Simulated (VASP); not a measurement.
Input of a VASP 6.6.1 run:

INCAR

```
PREC = Accurate
ENCUT = 600
EDIFF = 1E-6
ISMEAR = 0
SIGMA = 0.01
LREAL = F
LASPH = T
NELM = 120
ALGO = Normal
ISIF = 2
LWAVE = F
LCHARG = F
GGA = PE
IVDW = 12
NBANDS = 11
GGA_COMPAT = F
```

KPOINTS

```
Automatic mesh
0
Gamma
  12 12 12
```

The input POSCAR:

```
BN
1.0
    0.0000000000      3.3394821732      2.1688319118
    1.2538424683      0.0000000000      2.1688319118
    1.2538424683      3.3394821732      0.0000000000
B N
1 1
Direct
    0.0001068737      0.0001068737      0.9998931263
    0.6665931163      0.6665931163      0.3334068837
```

Potentials or basis: VASP PAW PBE potentials, release 64 (B, N).

The run is started by

```sh
$ cat potpaw_PBE.64/B/POTCAR potpaw_PBE.64/N/POTCAR > POTCAR
$ mpirun -np 1 vasp_std > vasp.out
```

**Question.** Predict the band gap on the k mesh.

**Answer.** 3.65 eV (least direct gap 4.53 eV).

**Question.** Estimate the pressure.

**Answer.** -0.1 GPa.

**Question.** What does it give for the dispersion energy per atom?

**Answer.** -0.140 eV.

Stress tensor (GPa, compression positive):
```
-0.02  0.00  0.00
 0.00 -0.26  0.00
 0.00  0.00 -0.02
```

A k mesh can miss the band edges.

The PBE+D3(BJ) single point behind this (2 atoms in its input) needed 86 s of wall time on one MPI rank of Intel Xeon 8259CL. The host was shared with other jobs.
